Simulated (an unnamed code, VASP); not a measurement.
## Re: VASP beside the unnamed code

INCAR

```
ALGO     = Fast           # electronic algorithm
EDIFF    = 1E-6           # SCF threshold, eV
ENCUT    = 520            # plane-wave cutoff, eV
GGA      = PS             # functional
ISIF     = 2              # what is computed and relaxed
ISMEAR   = 0              # smearing method
LASPH    = T              # aspherical terms in the spheres
LCHARG   = T              # write CHGCAR
LELF     = T              # ELF
LREAL    = F              # projectors in reciprocal space
LVHAR    = T            
LWAVE    = F              # write WAVECAR
NBANDS   = 10             # bands
NELM     = 100            # most SCF steps
PREC     = Accurate       # precision mode
SIGMA    = 0.15           # smearing width, eV
```

KPOINTS

```
k-points
0
Gamma
  20 20 20
```

POSCAR

```
Re
1.0
   -0.0197500000      1.9750000000      1.9750000000
    1.9750000000     -0.0197500000      1.9750000000
    1.9552500000      1.9552500000      0.0000000000
Re
1
Direct
    0.0000000000      0.0000000000      0.0000000000
```

Input for the unnamed code:

```yaml
crystal:
  lattice:
    - [-0.01975, 1.975, 1.975]
    - [1.975, -0.01975, 1.975]
    - [1.95525, 1.95525, 0.0]
  atoms:
    - { symbol: Re, position: [0.0, 0.0, 0.0] }
basis:
  ecutwfc: 420
kpoints:
  mp_grid: { grid: [20, 20, 20] }
hamiltonian:
  xc: pbesol
scf:
  occupations: { method: gaussian, width: 0.15 }
output:
  forces: true
  stress: true
  eigenvalues: true
```

Change from the starting cell: strain -0.0200 x Voigt [0, 0, 0, 0, 0, 1], atoms carried along.

Alike in both runs: task single point; functional PBEsol; k mesh 20 × 20 × 20; occupations gaussian, width 0.15 eV; no spin polarisation.

```csv
,VASP,unnamed code
version,VASP 6.6.1,unnamed code
potentials or method,"VASP PAW PBE potentials, release 64 (Re)","scalar-relativistic, plane waves, PAW"
plane-wave cutoff (eV),520,420
valence electrons in the cell,7,15
```

|  | VASP | unnamed code | unnamed code less VASP |
| --- | --- | --- | --- |
| gap on the k mesh at the Fermi level (eV) | none | none | - |
| pressure (GPa) | -18.9 | -18.4 | +0.49 |
| traceless stress, the component that is largest in VASP (GPa) | 3.95 | 3.99 | +0.044 |

VASP's potentials were made for PBE, not for PBEsol. A gap of «none» marks a metal or a gap that the smearing closes. VASP's potentials hold 7 valence electrons a cell and the unnamed code's 15, so a difference there can come from the potentials and not from the codes.

Spin-orbit coupling is off throughout.

Cost of the runs:

- unnamed code: 11 s of wall time on 1 thread of an Arm Neoverse V1, started by `dft run input.yaml --threads 1 --pin off --max-ram 2560MiB --backend cpu --events-out ev --progress --plain --runs-dir out`.

Each time is that of a single run on a shared host, so it is rough. A time includes anything else that the run computed. The unnamed code was a development build.
